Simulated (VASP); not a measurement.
# B3As5 (R-3m) in VASP: further runs, part 2 of 2

VASP 6.6.1. The steps go on from the part before.

**3. Relaxation of cell and atoms, PBE**

This run uses another cell than the first one, of 21.66 Å³/atom.

INCAR

```
ALGO = Normal
EDIFF = 1E-7
EDIFFG = -0.08
ENCUT = 500
GGA = PE
GGA_COMPAT = F
IBRION = 2
ISIF = 3
ISMEAR = 0
LASPH = T
LCHARG = F
LREAL = F
LWAVE = F
NELM = 120
NELMIN = 4
NSW = 36
PREC = Accurate
SIGMA = 0.2
```

KPOINTS

```
k-points
0
Gamma
  3 3 3
```

POSCAR

```
B3As5
1.0
    3.8462768300      2.2206489700      3.3811821800
   -3.8462768300      2.2206489700      3.3811821800
    0.0000000000     -4.4412979300      3.3811821800
B As
3 5
Direct
    0.0000000000      0.0000000000      0.5000000000
    0.5000000000      0.0000000000      0.0000000000
    0.0000000000      0.5000000000      0.0000000000
    0.5000000000      0.5000000000      0.0000000000
    0.0000000000      0.5000000000      0.5000000000
    0.5000000000      0.0000000000      0.5000000000
    0.3271454200      0.3271454200      0.3271454200
    0.6728545800      0.6728545800      0.6728545800
```

Potentials or basis: VASP PAW PBE potentials, release 64 (B, As).

On the command line:

```
> cat potpaw_PBE.64/B/POTCAR potpaw_PBE.64/As/POTCAR > POTCAR
> mpirun -np 1 vasp_std > vasp.out
```

OUTCAR:

```text
EDIFF = 1E-7
   EDIFFG = -0.08
   ENCUT = 500
   GGA = PE
   IBRION = 2
   ISIF = 3
   ISMEAR = 0
   LASPH = T
   LREAL = F
   NELM = 120
   NELMIN = 4
   NSW = 36
   PREC = Accurate

 ion  position               nearest neighbor table
   1  0.000  0.000  0.500-
   2  0.500  0.000  0.000-
   3  0.000  0.500  0.000-
   4  0.500  0.500  0.000-   7 2.22   8 2.22
   5  0.000  0.500  0.500-   7 2.22   8 2.22
   6  0.500  0.000  0.500-   7 2.22   8 2.22
   7  0.327  0.327  0.327-   5 2.22   6 2.22   4 2.22
   8  0.673  0.673  0.673-   5 2.22   6 2.22   4 2.22

  LATTYP: Found a trigonal (rhomboedric) cell.
 ALAT       =     5.5818921736
 COS(alpha) =     0.0503836393

  Lattice vectors:

 A1 = (   3.8462768300,   2.2206489700,   3.3811821800)
 A2 = (  -3.8462768300,   2.2206489700,   3.3811821800)
 A3 = (   0.0000000000,  -4.4412979300,   3.3811821800)

Analysis of symmetry for initial positions (statically):
=====================================================================
 Subroutine PRICEL returns:
 Original cell was already a primitive cell.

 Routine SETGRP: Setting up the symmetry group for a
 trigonal (rhombohedral) supercell.

 Subroutine GETGRP returns: Found 12 space group operations
 (whereof 12 operations were pure point group operations)
[... 152 lines left out ...]

 Free energy of the ion-electron system (eV)
  ---------------------------------------------------
  ext. energy  EPLUGINS =         0.00000000
  ---------------------------------------------------
  free energy    TOTEN  =       -27.18061063 eV

  energy without entropy =      -27.15474371  energy(sigma->0) =      -27.16767717

------------------------ aborting loop because EDIFF is reached ----------------------------------------

  FORCE on cell =-STRESS in cart. coord.  units (eV):
  Direction    XX          YY          ZZ          XY          YZ          ZX
  --------------------------------------------------------------------------------------
  -------------------------------------------------------------------------------------
  Total       17.1182367     17.1182367     -8.5900139      0.0000000     -0.0000000      0.0000000
  in kB      158.2812006    158.2812011    -79.4262713      0.0000000     -0.0000001      0.0000000
  external PRESSURE =      79.0453768 kB  Pullay stress =       0.0000000 kB
[... 581 lines left out ...]
     21       5.6899      0.00000
     22       6.9044      0.00000

[... ionic steps 4 to 19 ...]

--------------------------------------- Ionic step       20  -------------------------------------------

 number of electron      33.9999998 magnetization

------------------------ aborting loop because EDIFF is reached ----------------------------------------
[... 79 lines left out ...]
--------------------------------------- Ionic step       22  -------------------------------------------

 number of electron      33.9999997 magnetization

 Free energy of the ion-electron system (eV)
  ---------------------------------------------------
  ext. energy  EPLUGINS =         0.00000000
  ---------------------------------------------------
  free energy    TOTEN  =       -32.85935503 eV

  energy without entropy =      -32.75159157  energy(sigma->0) =      -32.80547330

 E-fermi :   6.3324     XC(G=0): -10.9535

 val. band max:        6.3258818211   @ k =  -0.3333   0.3333   0.0000
 cond. band min:       6.3469519340   @ k =   0.3333   0.3333   0.0000
 fundamental gap:      0.0210701129
 Fermi energy:         6.3323664354
[... 183 lines left out ...]
  FREE ENERGIE OF THE ION-ELECTRON SYSTEM (eV)
  ---------------------------------------------------
  free  energy   TOTEN  =       -32.8593550326 eV

  energy  without entropy=      -32.7515915707  energy(sigma->0) =      -32.80547330

 reached required accuracy - stopping structural energy minimisation
```

CONTCAR:

```text
B3As5
   1.00000000000000
     4.6337073350034599    2.6752721848158800    1.6140628841573239
    -4.6337073350034599    2.6752721848158800    1.6140628841573239
    -0.0000000000000000   -5.3505443638013928    1.6140628884492911
  B               As
     3     5
Direct
     0.0000000000000000    0.0000000000000000    0.5000000000000000
     0.5000000000000000    0.0000000000000000    0.0000000000000000
     0.0000000000000000    0.5000000000000000    0.0000000000000000
     0.5000000000000000    0.5000000000000000    0.0000000000000000
     0.0000000000000000    0.5000000000000000    0.5000000000000000
     0.5000000000000000    0.0000000000000000    0.5000000000000000
     0.2459388751034970    0.2459388751034970    0.2459388751112210
     0.7540611248965029    0.7540611248965029    0.7540611248887789

  0.00000000E+00  0.00000000E+00  0.00000000E+00
  0.00000000E+00  0.00000000E+00  0.00000000E+00
  0.00000000E+00  0.00000000E+00  0.00000000E+00
  0.00000000E+00  0.00000000E+00  0.00000000E+00
  0.00000000E+00  0.00000000E+00  0.00000000E+00
  0.00000000E+00  0.00000000E+00  0.00000000E+00
  0.00000000E+00  0.00000000E+00  0.00000000E+00
  0.00000000E+00  0.00000000E+00  0.00000000E+00
```

Wall time 9.6 min (1 thread of Intel Xeon (Emerald Rapids), shared host); peak memory 0.28 GiB.

Results:

```yaml
Free_energy: -32.8594 eV
Relaxed_volume: 15.01 Å³/atom
Relaxed_cell: a = 5.589 Å, b = 5.589 Å, c = 5.589 Å, α = 112.02°, β = 112.02°, γ = 112.02°
Space_group_after_relaxing_to_0.1_Å: R-3m (No. 166)
Pressure_after_relaxing: 0.1 GPa
Largest_force_after_relaxing: 0.032 eV/Å
Band_gap_on_the_k_mesh: zero (bands 17 and 18 overlap by 0.81 eV)
```

Forces in eV/Å, atoms in the order of the input:
```
B    0.000  0.000  0.000
B    0.000  0.000  0.000
B    0.000  0.000  0.000
As   0.000  0.000  0.000
As   0.000  0.000  0.000
As   0.000  0.000  0.000
As   0.000  0.000  0.032
As   0.000  0.000 -0.032
```

Stress tensor (GPa, compression positive):
```
0.02 0.00 0.00
0.00 0.02 0.00
0.00 0.00 0.11
```

Final structure:
```yaml
crystal:
  lattice:
    - [4.63371, 2.67527, 1.61406]
    - [-4.63371, 2.67527, 1.61406]
    - [0.00000, -5.35054, 1.61406]
  atoms:
    - { symbol: B, position: [0.00000, 0.00000, 0.50000] }
    - { symbol: B, position: [0.50000, 0.00000, 0.00000] }
    - { symbol: B, position: [0.00000, 0.50000, 0.00000] }
    - { symbol: As, position: [0.50000, 0.50000, 0.00000] }
    - { symbol: As, position: [0.00000, 0.50000, 0.50000] }
    - { symbol: As, position: [0.50000, 0.00000, 0.50000] }
    - { symbol: As, position: [0.24594, 0.24594, 0.24594] }
    - { symbol: As, position: [0.75406, 0.75406, 0.75406] }
```

Caveat: the k points lie up to 0.51 Å⁻¹ apart in the final cell, too coarse for converged energies and pressures of a metal; the volume moved by over 15 % at a fixed basis, so the end points are rough; the relaxation stopped at a loose force limit of 0.08 eV/Å, so its end isn't a converged minimum.

The gap in the log of VASP goes by the Fermi energy; the results here count the filled bands.